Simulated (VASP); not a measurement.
# GaSb (I-4m2) in VASP: notebook

Runs on GaSb. Level: LDA. Tasks: single point.

All numbers are computed with VASP 6.6.1; they aren't measurements. Logs are shortened: lines on timing, memory, paths and dates and some standing lists are left out, and cuts for length are marked.

**1. The cell of the first run**

The structure is tetragonal, space group I-4m2 (No. 119). The conventional cell has a = 4.252 Å, b = 4.252 Å, c = 6.071 Å, α = 90.00°, β = 90.00°, γ = 90.00°. Within 3.4 Å of Ga (site symmetry -4m2) lie 4 Sb at 2.61 Å. Sb (site symmetry -4m2) has 4 Ga at 2.61 Å within 3.4 Å.

**2. Single point, LDA (strained cell)**

Input file INCAR:

```
ALGO = Normal
EDIFF = 1E-6
ENCUT = 500
GGA_COMPAT = False
ISIF = 2
ISMEAR = 0
LASPH = True
LCHARG = False
LREAL = False
LWAVE = False
NBANDS = 16
NELM = 120
PREC = Accurate
SIGMA = 0.1
```

Input file KPOINTS:

```
k-points
0
Gamma
  10 10 10
```

Input file POSCAR:

```
GaSb
1.0
    0.0000000000      3.0064619114      3.0354981632
    3.0064619114      0.0000000000      3.0354981632
    3.0064619114      3.0064619114      0.0000000000
Ga Sb
1 1
Direct
    0.0000000000      0.0000000000      0.0000000000
    0.2500000000      0.2500000000      0.2500000000
```

Potentials or basis: VASP PAW LDA potentials, release 64 (Ga_d, Sb).

The run is started by

```
$ cat potpaw_LDA.64/Ga_d/POTCAR potpaw_LDA.64/Sb/POTCAR > POTCAR
$ mpirun -np 1 vasp_std > vasp.out
```

OUTCAR:

```text
EDIFF = 1E-6
   ENCUT = 500
   ISIF = 2
   ISMEAR = 0
   LASPH = True
   LREAL = False
   NELM = 120
   PREC = Accurate

 ion  position               nearest neighbor table
   1  0.000  0.000  0.000-   2 2.61   2 2.61   2 2.61   2 2.61
   2  0.250  0.250  0.250-   1 2.61   1 2.61   1 2.61   1 2.61

  LATTYP: Found a body centered tetragonal cell.
 ALAT       =     4.2517792099
 C/A-ratio  =     1.4278719629

  Lattice vectors:

 A1 = (  -3.0064619114,   0.0000000000,   3.0354981632)
 A2 = (   3.0064619114,   0.0000000000,   3.0354981632)
 A3 = (   0.0000000000,   3.0064619114,  -3.0354981632)

Analysis of symmetry for initial positions (statically):
=====================================================================
 Subroutine PRICEL returns:
 Original cell was already a primitive cell.

 Routine SETGRP: Setting up the symmetry group for a
 body centered tetragonal supercell.

 Subroutine GETGRP returns: Found  8 space group operations
 (whereof  8 operations were pure point group operations)
 out of a pool of 16 trial point group operations.

The static configuration has the point symmetry D_2d.

Analysis of symmetry for dynamics (positions and initial velocities):
=====================================================================
 Subroutine PRICEL returns:
 Original cell was already a primitive cell.

 Routine SETGRP: Setting up the symmetry group for a
 body centered tetragonal supercell.

 Subroutine GETGRP returns: Found  8 space group operations
 (whereof  8 operations were pure point group operations)
 out of a pool of 16 trial point group operations.

The dynamic configuration has the point symmetry D_2d.

 Subroutine INISYM returns: Found  8 space group operations
 (whereof  8 operations are pure point group operations),
 and found     1 'primitive' translations

----------------------------------------------------------------------------------------

                                     Primitive cell

  volume of cell :      54.8746

  direct lattice vectors                    reciprocal lattice vectors
     0.000000000  3.006461911  3.035498163    -0.166308443  0.166308443  0.164717609
     3.006461911  0.000000000  3.035498163     0.166308443 -0.166308443  0.164717609
     3.006461911  3.006461911  0.000000000     0.166308443  0.166308443 -0.164717609

  length of vectors
     4.272360275  4.272360275  4.251779210     0.287139143  0.287139143  0.287139143

  position of ions in fractional coordinates (direct lattice)
     0.000000000  0.000000000  0.000000000
[... 71 lines left out ...]
   ICHARG =      2    charge: 1-file 2-atom 10-const
   ISPIN  =      1    spin polarized calculation?
   LNONCOLLINEAR =      F non collinear calculations
   LSORBIT =      F    spin-orbit coupling
   LASPH  =      T    aspherical Exc in radial PAW
   ENCUT  =  500.0 eV  36.75 Ry    6.06 a.u.   7.79  7.79  7.75*2*pi/ulx,y,z
   NELM   =    120;   NELMIN=  2; NELMDL= -5     # of ELM steps
   EDIFF  = 0.1E-05   stopping-criterion for ELM
   LREAL  =      F    real-space projection
[... 7 lines left out ...]
   TEBEG  =    0.0;   TEEND  =   0.0 temperature during run
   PSTRESS=    0.0 pullay stress
   NELECT =      18.0000    total number of electrons
   NUPDOWN=      -1.0000    fix difference up-down
   EMIN   =  10.00;   EMAX   =-10.00  energy-range for DOS
   EFERMI =   0.00;   METHOD = LEGACY
   ISMEAR =     0;   SIGMA  =   0.10  broadening in eV -4-tet -1-fermi 0-gaus
   EFERMI_NEDOS =   21; number of points for ismear=-14 and -15
   IALGO  =     38    algorithm
   IMIX   =      4    mixing-type and parameters
     AMIX     =   0.40;   BMIX     =  1.00
     AMIX_MAG =   1.60;   BMIX_MAG =  1.00
  volume/ion in A,a.u.               =      27.44       185.16
  Fermi-wavevector in a.u.,A,eV,Ry     =   1.129038  2.133572 17.343709  1.274727
  Thomas-Fermi vector in A             =   2.265730
   LORBIT       =      0    0 simple, 1 ext, 2 COOP (PROOUT), +10 PAW based schemes
   GGA     = CA    functional components
   LHFCALC =     F    Hartree Fock is set to
   AEXX    =    0.0000 exact exchange contribution
   IVDW    =     0    specifies the selected vdW correction
   LEPSILON=     F    determine dielectric tensor
   LRPA    =     F    only Hartree local field effects (RPA)
 non-spin polarized calculation
 Gauss-broadening in eV      SIGMA  =   0.10
  energy-cutoff  :      500.00
  volume of cell :       54.87
 maximum number of plane-waves:      1411
   NGX = 15   NGY = 15   NGZ = 15

 number of electron      17.9999995 magnetization

 Free energy of the ion-electron system (eV)
  ---------------------------------------------------
  ext. energy  EPLUGINS =         0.00000000
  ---------------------------------------------------
  free energy    TOTEN  =        -8.67045831 eV

  energy without entropy =       -8.67037093  energy(sigma->0) =       -8.67041462

 E-fermi :   5.2417     XC(G=0):  -9.5801

 val. band max:        5.1448500080   @ k =   0.0000   0.0000   0.0000
 cond. band min:       5.3050839226   @ k =   0.0000   0.0000   0.0000
 fundamental gap:      0.1602339145
 Fermi energy:         5.2416914380

 k-point     1 :       0.0000    0.0000    0.0000
  band No.  band energies     occupation
      1     -10.1088      2.00000
      2     -10.1077      2.00000
      3     -10.1077      2.00000
      4     -10.0524      2.00000
      5     -10.0517      2.00000
      6      -6.6929      2.00000
[... 433 lines left out ...]
      3     -10.0859      2.00000
      4     -10.0613      2.00000
      5     -10.0495      2.00000
      6      -5.0083      2.00000
[... 8 lines left out ...]
     15      15.5196      0.00000
     16      15.5808      0.00000

 [... further k-points ...]

------------------------ aborting loop because EDIFF is reached ----------------------------------------

  FORCE on cell =-STRESS in cart. coord.  units (eV):
  Direction    XX          YY          ZZ          XY          YZ          ZX
  --------------------------------------------------------------------------------------
  -------------------------------------------------------------------------------------
  Total        0.2774900      0.2774900      0.1201390      0.0000000      0.0000000      0.0000000
  in kB        8.1018951      8.1018951      3.5077048      0.0000000      0.0000000      0.0000000
  external PRESSURE =       6.5704983 kB  Pullay stress =       0.0000000 kB

 VOLUME and BASIS-vectors are now :
 -----------------------------------------------------------------------------
  energy-cutoff  :      500.00
  volume of cell :       54.87
      direct lattice vectors                 reciprocal lattice vectors
     0.000000000  3.006461911  3.035498163    -0.166308443  0.166308443  0.164717609
     3.006461911  0.000000000  3.035498163     0.166308443 -0.166308443  0.164717609
     3.006461911  3.006461911  0.000000000     0.166308443  0.166308443 -0.164717609

 POSITION                                       TOTAL-FORCE (eV/Angst)
 -----------------------------------------------------------------------------------
      0.00000      0.00000      0.00000         0.000000      0.000000     -0.000000
      1.50323      1.50323      1.51775        -0.000000     -0.000000      0.000000
 -----------------------------------------------------------------------------------
    total drift:                                0.000000      0.000000      0.000001

  FREE ENERGIE OF THE ION-ELECTRON SYSTEM (eV)
  ---------------------------------------------------
  free  energy   TOTEN  =        -8.6704583102 eV

  energy  without entropy=       -8.6703709294  energy(sigma->0) =       -8.67041462
```

OSZICAR:

```text
N       E                     dE             d eps       ncg     rms          rms(c)
DAV:   1     0.822280194106E+02    0.82228E+02   -0.84821E+03  3296   0.138E+03
DAV:   2    -0.232189609978E+01   -0.84550E+02   -0.81261E+02  3856   0.295E+02
DAV:   3    -0.868428224252E+01   -0.63624E+01   -0.63488E+01  3944   0.652E+01
DAV:   4    -0.879913622898E+01   -0.11485E+00   -0.11484E+00  4128   0.985E+00
DAV:   5    -0.880179448880E+01   -0.26583E-02   -0.26582E-02  4240   0.131E+00    0.347E+00
DAV:   6    -0.870840548507E+01    0.93389E-01   -0.73117E-02  4872   0.424E+00    0.202E+00
DAV:   7    -0.867061287966E+01    0.37793E-01   -0.52834E-02  3888   0.177E+00    0.296E-01
DAV:   8    -0.867038769319E+01    0.22519E-03   -0.48257E-03  3992   0.806E-01    0.108E-01
DAV:   9    -0.867046484118E+01   -0.77148E-04   -0.34571E-04  4056   0.158E-01    0.424E-02
DAV:  10    -0.867045643680E+01    0.84044E-05   -0.18458E-05  4240   0.365E-02    0.142E-02
DAV:  11    -0.867045834696E+01   -0.19102E-05   -0.44369E-06  3944   0.189E-02    0.574E-03
DAV:  12    -0.867045831020E+01    0.36764E-07   -0.21418E-07  2480   0.343E-03
   1 F= -.86704583E+01 E0= -.86704146E+01  d E =-.873808E-04
```

Wall time 61 s (1 thread of Intel Xeon 8481C, shared host); peak memory 0.22 GiB.

What came out:

- Free energy: -8.6705 eV
- Pressure: 0.7 GPa
- Band gap on the k mesh: 0.16 eV

Levels at points of the mesh, in eV from the valence-band top:
| k point | band 7 | band 8 | band 9 | band 10 | band 11 | band 12 |
| --- | --- | --- | --- | --- | --- | --- |
| (0.00, 0.00, 0.00) | -0.06 | 0.00 | 0.00 | 0.16 | 2.71 | 2.71 |
| (0.50, 0.00, 0.00) | -6.64 | -1.28 | -1.20 | 0.37 | 3.67 | 3.72 |
| (0.50, 0.50, 0.00) | -7.10 | -2.71 | -2.71 | 0.82 | 1.11 | 8.83 |
| (0.50, 0.00, 0.50) | -7.05 | -2.77 | -2.76 | 0.74 | 1.04 | 8.83 |

Caveat: the cell differs from its parent crystal (strained cell); semilocal functionals underestimate gaps, and a narrow one can read as zero; spin-orbit coupling is left out, which moves the levels of the heavy elements.

**3. Single point, LDA (strained cell)**

Input file INCAR:

```
PREC = Accurate
ENCUT = 500
EDIFF = 1E-6
ISMEAR = 0
SIGMA = 0.1
LREAL = False
LASPH = True
NELM = 120
ALGO = Normal
ISIF = 2
LWAVE = False
LCHARG = False
GGA = CA
NBANDS = 16
GGA_COMPAT = False
```

Input file KPOINTS:

```
Automatic mesh
0
Gamma
  10 10 10
```

Input file POSCAR:

```
GaSb
1.0
    0.0000000000      3.0064619114      3.0406121439
    3.0064619114      0.0000000000      3.0406121439
    3.0064619114      3.0064619114      0.0000000000
Ga Sb
1 1
Direct
    0.0000000000      0.0000000000      0.0000000000
    0.2500000000      0.2500000000      0.2500000000
```

Potentials or basis: VASP PAW LDA potentials, release 64 (Ga_d, Sb).

The run is started by

```
$ cat potpaw_LDA.64/Ga_d/POTCAR potpaw_LDA.64/Sb/POTCAR > POTCAR
$ mpirun -np 1 vasp_std > vasp.out
```

OUTCAR:

```text
PREC = Accurate
   ENCUT = 500
   EDIFF = 1E-6
   ISMEAR = 0
   LREAL = False
   LASPH = True
   NELM = 120
   ISIF = 2
   GGA = CA

 ion  position               nearest neighbor table
   1  0.000  0.000  0.000-   2 2.61   2 2.61   2 2.61   2 2.61
   2  0.250  0.250  0.250-   1 2.61   1 2.61   1 2.61   1 2.61

  LATTYP: Found a body centered tetragonal cell.
 ALAT       =     4.2517792099
 C/A-ratio  =     1.4302775350

  Lattice vectors:

 A1 = (  -3.0064619114,   0.0000000000,   3.0406121439)
[... 641 lines left out ...]

------------------------ aborting loop because EDIFF is reached ----------------------------------------

  FORCE on cell =-STRESS in cart. coord.  units (eV):
  Direction    XX          YY          ZZ          XY          YZ          ZX
  --------------------------------------------------------------------------------------
  -------------------------------------------------------------------------------------
  Total        0.2531008      0.2531008      0.0674495      0.0000000      0.0000000      0.0000000
  in kB        7.3773714      7.3773714      1.9660140      0.0000000      0.0000000      0.0000000
  external PRESSURE =       5.5735856 kB  Pullay stress =       0.0000000 kB

 VOLUME and BASIS-vectors are now :
 -----------------------------------------------------------------------------
  energy-cutoff  :      500.00
  volume of cell :       54.97
      direct lattice vectors                 reciprocal lattice vectors
     0.000000000  3.006461911  3.040612144    -0.166308443  0.166308443  0.164440572
     3.006461911  0.000000000  3.040612144     0.166308443 -0.166308443  0.164440572
     3.006461911  3.006461911  0.000000000     0.166308443  0.166308443 -0.164440572

 POSITION                                       TOTAL-FORCE (eV/Angst)
 -----------------------------------------------------------------------------------
      0.00000      0.00000      0.00000         0.000000      0.000000      0.000000
      1.50323      1.50323      1.52031        -0.000000     -0.000000     -0.000000
 -----------------------------------------------------------------------------------
    total drift:                                0.000000      0.000000      0.000002

  FREE ENERGIE OF THE ION-ELECTRON SYSTEM (eV)
  ---------------------------------------------------
  free  energy   TOTEN  =        -8.6706283802 eV

  energy  without entropy=       -8.6705306859  energy(sigma->0) =       -8.67057953
```

OSZICAR:

```text
N       E                     dE             d eps       ncg     rms          rms(c)
DAV:   1     0.819780447327E+02    0.81978E+02   -0.84356E+03  3312   0.135E+03
DAV:   2    -0.237436322107E+01   -0.84352E+02   -0.81288E+02  3888   0.294E+02
DAV:   3    -0.868748381140E+01   -0.63131E+01   -0.62997E+01  3912   0.651E+01
DAV:   4    -0.879888993797E+01   -0.11141E+00   -0.11139E+00  4200   0.969E+00
DAV:   5    -0.880149210620E+01   -0.26022E-02   -0.26021E-02  4224   0.129E+00    0.346E+00
DAV:   6    -0.870843056328E+01    0.93062E-01   -0.73266E-02  4920   0.424E+00    0.201E+00
DAV:   7    -0.867078442859E+01    0.37646E-01   -0.52573E-02  3928   0.176E+00    0.295E-01
DAV:   8    -0.867055707640E+01    0.22735E-03   -0.47788E-03  3960   0.800E-01    0.108E-01
DAV:   9    -0.867063494756E+01   -0.77871E-04   -0.34404E-04  4152   0.155E-01    0.420E-02
DAV:  10    -0.867062651358E+01    0.84340E-05   -0.18062E-05  4256   0.347E-02    0.142E-02
DAV:  11    -0.867062841769E+01   -0.19041E-05   -0.44092E-06  3968   0.188E-02    0.578E-03
DAV:  12    -0.867062838018E+01    0.37514E-07   -0.21119E-07  2448   0.336E-03
   1 F= -.86706284E+01 E0= -.86705795E+01  d E =-.976943E-04
```

stdout:

```text
POSCAR found type information on POSCAR GaSb
 POSCAR found :  2 types and       2 ions
 scaLAPACK will be used
 LDA part: xc-table for (Slater(with rela. corr.)+CA(PZ))
 , standard interpolation
 POSCAR, INCAR and KPOINTS ok, starting setup
 FFT: planning ... GRIDC
 FFT: planning ... GRID_SOFT
 FFT: planning ... GRID
 WAVECAR not read
 entering main loop
```

Run time: 55 s. Hardware: 1 thread of Intel Xeon 8481C, shared host; peak memory 0.22 GiB.

What came out:

| Property | Result |
| --- | --- |
| Free energy | -8.6706 eV |
| Pressure | 0.6 GPa |
| Band gap on the k mesh | 0.14 eV |

Levels at points of the mesh, in eV from the valence-band top:
```csv
k point,band 6,band 7,band 8,band 9,band 10,band 11,band 12,band 13
"(0.00, 0.00, 0.00)",-11.83,-0.07,0.00,0.00,0.14,2.70,2.70,2.74
"(0.50, 0.00, 0.00)",-10.10,-6.63,-1.29,-1.20,0.36,3.66,3.72,6.26
"(0.50, 0.50, 0.00)",-9.24,-7.10,-2.70,-2.70,0.82,1.11,8.81,8.81
"(0.50, 0.00, 0.50)",-9.20,-7.05,-2.77,-2.76,0.73,1.04,8.81,8.81
```

Caveat: the cell differs from its parent crystal (strained cell); semilocal functionals underestimate gaps, and a narrow one can read as zero; spin-orbit coupling is left out, which moves the levels of the heavy elements.

[end of part 1 of 2]
